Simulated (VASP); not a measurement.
Input of a VASP 6.6.1 run:

Contents of INCAR:

```
SYSTEM = Sn3Se
PREC = Accurate ; ENCUT = 500
EDIFF = 1E-6 ; ISMEAR = 0
SIGMA = 0.2 ; LREAL = .False.
LASPH = .True. ; NELM = 120
ALGO = Normal ; ISIF = 2
LWAVE = .False. ; LCHARG = .False.
GGA = PE ; NBANDS = 32
GGA_COMPAT = .False.
```

KPOINTS

```
regular mesh
0
Gamma
  5 5 5
  0 0 0
```

Contents of POSCAR:

```
Sn3Se
1.0
    4.7418800000      0.0000000000      0.0000000000
    0.0000000000      4.7418800000      0.0000000000
    0.0000000000      0.0000000000      4.7418800000
Sn Se
3 1
Direct
    0.0000000000      0.5000000000      0.5000000000
    0.5000000000      0.0000000000      0.5000000000
    0.5000000000      0.5000000000      0.0000000000
    0.0000000000      0.0000000000      0.0000000000
```

Potentials or basis: VASP PAW PBE potentials, release 64 (Sn_d, Se).

Command:

```console
$ cat potpaw_PBE.64/Sn_d/POTCAR potpaw_PBE.64/Se/POTCAR > POTCAR
$ mpirun -np 1 vasp_std > vasp.out
```

Task: Predict the band gap on the k mesh.

Result: Zero (bands 24 and 25 overlap by 1.51 eV).

Task: Predict the pressure.

Result: 0.5 GPa.

Caveat: spin-orbit coupling is left out, which moves the levels of the heavy elements.

Run time: the PBE single point behind this (4 atoms in its input) took 25 s of wall time on one MPI rank of Intel Xeon (Emerald Rapids). The host was shared with other jobs, which can slow a run.
